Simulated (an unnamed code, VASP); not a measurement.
Two plane-wave programs on MoS2

INCAR

```
  PREC = Accurate
  ENCUT = 520
  EDIFF = 1E-6
  ISMEAR = 0
  SIGMA = 0.15
  LREAL = False
  LASPH = True
  NELM = 60
  ALGO = Normal
  ISIF = 2
  LWAVE = False
  LCHARG = False
  GGA = PS
  NBANDS = 20
```

The input KPOINTS:

```
Automatic mesh
0
Gamma
  18 18 10
```

POSCAR

```
MoS2
1.0
    3.0429577204      0.0000000000      0.0000000000
   -1.5214788602      2.6352786885      0.0000000000
    0.0000000000      0.0000000000      6.5265062175
Mo S
1 2
Direct
    0.0000000000      0.0000000000      0.5000000000
    0.3333333333      0.6666666667      0.2410625189
    0.6666666667      0.3333333333      0.7589374811
```

Input for the unnamed code:

```yaml
crystal:
  lattice:
    - [3.0429577204, 0.0, 0.0]
    - [-1.5214788602, 2.6352786885, 0.0]
    - [0.0, 0.0, 6.5265062175]
  atoms:
    - { symbol: Mo, position: [0.0, 0.0, 0.5] }
    - { symbol: S, position: [0.3333333333, 0.6666666667, 0.2410625189] }
    - { symbol: S, position: [0.6666666667, 0.3333333333, 0.7589374811] }
basis:
  ecutwfc: 420
kpoints:
  mp_grid: { grid: [18, 18, 10] }
hamiltonian:
  xc: pbesol
scf:
  occupations: { method: gaussian, width: 0.15 }
output:
  forces: true
  stress: true
  eigenvalues: true
```

Alike in both runs: task single point; functional PBEsol; k mesh 18 × 18 × 10; occupations gaussian, width 0.15 eV; no spin polarisation.

|  | VASP | unnamed code |
| --- | --- | --- |
| version | VASP 6.6.1 | unnamed code |
| potentials or method | VASP PAW PBE potentials, release 64 (Mo_sv, S) | scalar-relativistic, plane waves, PAW |
| plane-wave cutoff (eV) | 520 | 420 |
| valence electrons in the cell | 26 | 26 |

|  | VASP | unnamed code | unnamed code less VASP |
| --- | --- | --- | --- |
| gap on the k mesh at the Fermi level (eV) | none | none | - |
| pressure (GPa) | -1.5 | -1.5 | -0.03 |
| traceless stress, the component that is largest in VASP (GPa) | -7.16 | -7.14 | +0.025 |
| rms of the force components (eV/Å) | 0.417 | 0.418 | +0.0019 |

VASP's potentials were made for PBE, not for PBEsol. Atom by atom the forces differ by 0.002 eV/Å (rms over components). A gap of «none» marks a metal or a gap that the smearing closes.

Run times:

|  | unnamed code | VASP |
| --- | --- | --- |
| wall time | 15 s | not given |
| run on | 1 thread | 1 core |
| processor | Arm Neoverse V1 | Intel Xeon 8259CL |
| launch command | `dft run input.yaml --threads 1 --pin off --max-ram 2560MiB --backend cpu --events-out ev --progress --plain --runs-dir out` | `mpirun -np 1 vasp_std > vasp.out` |

Each run was timed once on a shared host, so it is rough. A time includes anything else that the run computed. The unnamed code was a development build.
